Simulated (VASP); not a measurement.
A run of VASP 6.6.1 is set up as follows.

INCAR

```
PREC     = Accurate       # precision mode
ENCUT    = 500            # plane-wave cutoff, eV
EDIFF    = 1E-6           # SCF threshold, eV
ISMEAR   = 0              # smearing method
SIGMA    = 0.1            # smearing width, eV
LREAL    = False          # projectors in reciprocal space
LASPH    = True           # aspherical terms in the spheres
NELM     = 120            # most SCF steps
ALGO     = Normal         # electronic algorithm
ISIF     = 2              # what is computed and relaxed
LWAVE    = False          # write WAVECAR
LCHARG   = False          # write CHGCAR
GGA      = PE             # functional
NBANDS   = 29             # bands
GGA_COMPAT= False
```

The input KPOINTS:

```
Automatic mesh
0
Gamma
  3 3 3
```

File POSCAR:

```
KZnI3
1.0
    4.0618241243      2.3450952516      4.1456479924
   -4.0618241243      2.3450952516      4.1456479924
    0.0000000000     -4.6901905032      4.1456479924
K Zn I
1 1 3
Direct
    0.3898831541      0.3898831541      0.3898831541
    0.0442986708      0.0442986708      0.0442986708
    0.8422477890      0.3735527572      0.8422477890
    0.8422477890      0.8422477890      0.3735527572
    0.3735527572      0.8422477890      0.8422477890
```

Potentials or basis: VASP PAW PBE potentials, release 64 (K_sv, Zn, I).

Launch:

```bash
$ cat potpaw_PBE.64/K_sv/POTCAR potpaw_PBE.64/Zn/POTCAR potpaw_PBE.64/I/POTCAR > POTCAR
$ mpirun -np 1 vasp_std > vasp.out
```

(1) Estimate the largest force.

(2) Estimate the band gap on the k mesh.

(3) What does it give for the pressure?

Results:

(1) 0.614 eV/Å.

(2) 2.33 eV (least direct gap 2.35 eV).

(3) 0.6 GPa.

Caveat: spin-orbit coupling is left out, which moves the levels of the heavy elements.

Time and hardware: the PBE single point behind this (5 atoms in its input) took 68 s on one MPI rank of Intel Xeon 8481C. The host was shared, so the time is rough.
